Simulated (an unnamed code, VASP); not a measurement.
## Sn in VASP and in the unnamed code

```
Sn
1.0
    -1.86150    1.86150    1.89465
     1.86150   -1.86150    1.89465
     1.92781    1.92781   -1.89465
Sn
1
Direct
  0.00000 0.00000 0.00000
```

Change from the starting cell: strain +0.0350 x Voigt [0, 0, 0, 0, 0, 1], atoms carried along.

Alike in both runs: task single point; functional PBEsol; k mesh 18 × 18 × 18; occupations gaussian, width 0.15 eV; no spin polarisation.

|  | VASP | unnamed code |
| --- | --- | --- |
| version | VASP 6.6.1 | unnamed code |
| potentials or method | VASP PAW PBE potentials, release 64 (Sn_d) | scalar-relativistic, plane waves, PAW |
| plane-wave cutoff (eV) | 520 | 420 |
| valence electrons in the cell | 14 | 14 |

```tsv
	VASP	unnamed code	unnamed code less VASP
gap on the k mesh at the Fermi level (eV)	none	none	-
pressure (GPa)	-1.9	-1.9	0.00
traceless stress, the component that is largest in VASP (GPa)	-0.46	-0.46	+0.004
```

VASP's potentials were made for PBE, not for PBEsol. A gap of «none» marks a metal or a gap that the smearing closes. With one functional, cell and mesh, what is left measures potentials, basis and numerics.

How long it took:

- unnamed code: 15 s of wall time on 1 thread of an Arm Neoverse V1, started by `dft run input.yaml --threads 1 --pin off --max-ram 2560MiB --backend cpu --events-out ev --progress --plain --runs-dir out`.

Each run was timed once on a shared host, so it is rough. A run may also have computed things that aren't shown. The unnamed code was a development build. These times show the scale of the cost.
